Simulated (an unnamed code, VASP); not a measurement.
**Two plane-wave programs on LaFe5H2**

Contents of INCAR:

```
SYSTEM = LaFe5H2
  ALGO = Normal
  EDIFF = 1E-6
  ENCUT = 600
  GGA = PE
  GGA_COMPAT = .FALSE.
  ISIF = 2
  ISMEAR = -1
  ISPIN = 2
  LASPH = .TRUE.
  LCHARG = .FALSE.
  LMAXMIX = 6
  LORBIT = 11
  LREAL = .FALSE.
  LWAVE = .FALSE.
  MAGMOM = 0 3 3 3 3 3 0 0
  NBANDS = 40
  NELM = 200
  PREC = Accurate
  SIGMA = 0.05
```

Contents of KPOINTS:

```
k-points
0
G
  6 6 7
  0 0 0
```

The input POSCAR:

```
LaFe5H2
1.0
    2.5995137414     -4.5318201220      0.0000000000
    2.5995137414      4.5318201220      0.0000000000
    0.0000000000      0.0000000000      4.1779503110
La Fe H
1 5 2
Direct
    0.0000000000      0.0000000000      0.0000000000
    0.5000000000      0.5000000000      0.5000000000
    0.3367460000      0.6632540000      0.0000000000
    0.6632540000      0.3367460000      0.0000000000
    0.0000000000      0.5000000000      0.5000000000
    0.5000000000      0.0000000000      0.5000000000
    0.8665220000      0.1334780000      0.5000000000
    0.1334780000      0.8665220000      0.5000000000
```

input.yaml

```yaml
crystal:
  lattice:
    - [2.5995137414, -4.531820122, 0.0]
    - [2.5995137414, 4.531820122, 0.0]
    - [0.0, 0.0, 4.177950311]
  atoms:
    - { symbol: La, position: [0.0, 0.0, 0.0] }
    - { symbol: Fe, position: [0.5, 0.5, 0.5], spin: 3.0 }
    - { symbol: Fe, position: [0.336746, 0.663254, 0.0], spin: 3.0 }
    - { symbol: Fe, position: [0.663254, 0.336746, 0.0], spin: 3.0 }
    - { symbol: Fe, position: [0.0, 0.5, 0.5], spin: 3.0 }
    - { symbol: Fe, position: [0.5, 0.0, 0.5], spin: 3.0 }
    - { symbol: H, position: [0.866522, 0.133478, 0.5] }
    - { symbol: H, position: [0.133478, 0.866522, 0.5] }
hamiltonian:
  xc: pbe
  pseudopotentials: { kind: paw }
magnetization:
  spin_polarized: true
kpoints:
  mp_grid: { grid: [6, 6, 7] }
scf:
  occupations: { method: fermi_dirac, width: 0.05 }
output:
  forces: true
  stress: true
  eigenvalues: true
```

Alike in both runs: task single point; functional PBE; k mesh 6 × 6 × 7; occupations fermi-dirac, width 0.05 eV; collinear spin.

|  | VASP | unnamed code |
| --- | --- | --- |
| version | VASP 6.6.1 | unnamed code |
| potentials or method | VASP PAW PBE potentials, release 64 (La, Fe, H) | unnamed-code PAW |
| plane-wave cutoff (eV) | 600 | 420 |
| valence electrons in the cell | 53 | 93 |

VASP gave:

| Property | Result |
| --- | --- |
| gap on the k mesh at the Fermi level (eV) | none |
| pressure (GPa) | -2.6 |
| traceless stress, the component that is largest in VASP (GPa) | -0.31 |
| rms of the force components (eV/Å) | 0.008 |
| net moment per atom (μB) | 1.41 |
| size of the moment on the site where the two differ most (μB) | 2.03 |

Q: Which values does the unnamed code return?

A: gap on the k mesh at the Fermi level (eV): none; pressure (GPa): -2.6; traceless stress, the component that is largest in VASP (GPa): -0.07; rms of the force components (eV/Å): 0.015; net moment per atom (μB): 1.41; size of the moment on the site where the two differ most (μB): 1.77.

Site moments also hang on the region over which each program counts them. Atom by atom the forces differ by 0.007 eV/Å (rms over components). A gap of «none» marks a metal or a gap that the smearing closes. The functional is the same, so the differences come from potentials, cutoffs and numerics. VASP's potentials hold 53 valence electrons a cell and the unnamed code's 93, so a difference there can come from the potentials and not from the codes.

Spin-orbit coupling is off throughout.

Time and hardware:

- unnamed code: 10 s of wall time on 4 threads of an Intel Xeon Platinum 8488C (Sapphire Rapids), started by `dft run input.yaml --threads 4 --pin off --max-ram 10240MiB --backend cpu --events-out ev --progress --plain --runs-dir out`.

Each run was timed once on a shared host, so it is rough. A time includes anything else that the run computed. The unnamed code was a development build. These times show the scale of the cost.
